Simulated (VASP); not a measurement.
Here is a VASP 6.6.1 calculation.

Contents of INCAR:

```
SYSTEM = NbSe2I
PREC     = Accurate       ! precision mode
ENCUT    = 500            ! plane-wave cutoff, eV
EDIFF    = 1E-6           ! SCF threshold, eV
ISMEAR   = 0              ! smearing method
SIGMA    = 0.15           ! smearing width, eV
LREAL    = .False.        ! projectors in reciprocal space
LASPH    = .True.         ! aspherical terms in the spheres
NELM     = 120            ! most SCF steps
ALGO     = Normal         ! electronic algorithm
ISIF     = 2              ! what is computed and relaxed
LWAVE    = .False.        ! write WAVECAR
LCHARG   = .True.         ! write CHGCAR
GGA      = PE             ! functional
LELF     = .True.         ! ELF
LVHAR    = .True.       
NBANDS   = 42             ! bands
GGA_COMPAT= .False.
```

Contents of KPOINTS:

```
regular mesh
0
Gamma
  2 2 2
  0 0 0
```

Contents of POSCAR:

```
NbSe2I
1.0
   -4.8135839239      4.8135839239      3.1107482562
    4.8135839239     -4.8135839239      3.1107482562
    4.8135839239      4.8135839239     -3.1107482562
Nb Se I
2 4 2
Direct
    0.7500000000      0.2500000000      0.5000000000
    0.2500000000      0.7500000000      0.5000000000
    0.8582277555      0.6417722445      0.5000000000
    0.6417722445      0.1417722445      0.7835444890
    0.3582277555      0.8582277555      0.2164555110
    0.1417722445      0.3582277555      0.5000000000
    0.7500000000      0.7500000000      0.0000000000
    0.2500000000      0.2500000000      0.0000000000
```

Potentials or basis: VASP PAW PBE potentials, release 64 (Nb_sv, Se, I).

Run with:

```bash
$ cat potpaw_PBE.64/Nb_sv/POTCAR potpaw_PBE.64/Se/POTCAR potpaw_PBE.64/I/POTCAR > POTCAR
$ mpirun -np 1 vasp_std > vasp.out
```

What does it give for the largest force?

0.052 eV/Å.

What does it give for the pressure?

0.0 GPa.

What does it give for the band gap on the k mesh?

0.14 eV (least direct gap 0.26 eV).

Stress tensor (GPa, compression positive):
```
 0.18  0.00  0.00
 0.00  0.18  0.00
 0.00  0.00 -0.31
```

Caveat: the k points lie up to 0.60 Å⁻¹ apart; semilocal functionals underestimate gaps, and a narrow one can read as zero; spin-orbit coupling is left out, which moves the levels of the heavy elements. A k mesh can miss the band edges.

Run time: the PBE single point behind this (8 atoms in its input) took 1.7 min on one MPI rank of Intel Xeon 8481C. The host was shared with other jobs, which can slow a run.
